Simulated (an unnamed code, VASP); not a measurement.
SnO2: VASP beside the unnamed code

Contents of INCAR:

```
  PREC = Accurate
  ENCUT = 520
  EDIFF = 1E-6
  ISMEAR = 0
  SIGMA = 0.02
  LREAL = F
  LASPH = T
  NELM = 80
  ALGO = Normal
  ISIF = 2
  LWAVE = F
  LCHARG = T
  GGA = PS
  LELF = T
  LVHAR = T
  NBANDS = 35
```

KPOINTS

```
Automatic mesh
0
Gamma
  6 6 8
```

File POSCAR:

```
SnO2
1.0
    4.7684401840      0.0000000000      0.0000000000
    0.0000000000      4.7684401840      0.0000000000
    0.0963718710      0.0000000000      3.2123956984
Sn O
2 4
Direct
    0.5000000000      0.5000000000      0.5000000000
    0.0000000000      0.0000000000      0.0000000000
    0.1941497382      0.8066353123      0.4961652282
    0.8058502618      0.1933646877      0.5038347718
    0.3058502618      0.3066353123      0.0038347718
    0.6941497382      0.6933646877     -0.0038347718
```

Input for the unnamed code:

```yaml
crystal:
  lattice:
    - [4.768440184, 0.0, 0.0]
    - [0.0, 4.768440184, 0.0]
    - [0.096371871, 0.0, 3.2123956984]
  atoms:
    - { symbol: Sn, position: [0.5, 0.5, 0.5] }
    - { symbol: Sn, position: [0.0, 0.0, 0.0] }
    - { symbol: O, position: [0.1941497382, 0.8066353123, 0.4961652282] }
    - { symbol: O, position: [0.8058502618, 0.1933646877, 0.5038347718] }
    - { symbol: O, position: [0.3058502618, 0.3066353123, 0.0038347718] }
    - { symbol: O, position: [0.6941497382, 0.6933646877, -0.0038347718] }
basis:
  ecutwfc: 420
kpoints:
  mp_grid: { grid: [6, 6, 8] }
  band_path: { path: [VBM, CBM], npoints: 2 }
hamiltonian:
  xc: pbesol
scf:
  occupations: { method: gaussian, width: 0.02 }
output:
  forces: true
  stress: true
  eigenvalues: true
checkpoint:
  read: start.run
  write: ck
  compress: false
  write_wavefunctions: false
  write_every: 100000
```

Alike in both runs: task single point; functional PBEsol; k mesh 6 × 6 × 8; occupations gaussian, width 0.02 eV; no spin polarisation.

```csv
,VASP,unnamed code
version,VASP 6.6.1,unnamed code
potentials or method,"VASP PAW PBE potentials, release 64 (Sn_d, O)","scalar-relativistic, plane waves, PAW"
plane-wave cutoff (eV),520,420
valence electrons in the cell,52,52
```

The unnamed code gave:

| Quantity | Value |
| --- | --- |
| gap on the k mesh at the Fermi level (eV) | 0.91 |
| least direct gap on the mesh (eV) | 0.91 |
| pressure (GPa) | 0.0 |
| traceless stress, the component that is largest in VASP (GPa) | -2.68 |
| rms of the force components (eV/Å) | 0.001 |

**Question.** Estimate VASP's values.

**Answer.** gap on the k mesh at the Fermi level (eV): 0.90; least direct gap on the mesh (eV): 0.90; pressure (GPa): 0.7; traceless stress, the component that is largest in VASP (GPa): -2.70; rms of the force components (eV/Å): 0.008.

VASP's potentials were made for PBE, not for PBEsol. Atom by atom the forces differ by 0.007 eV/Å (rms over components).
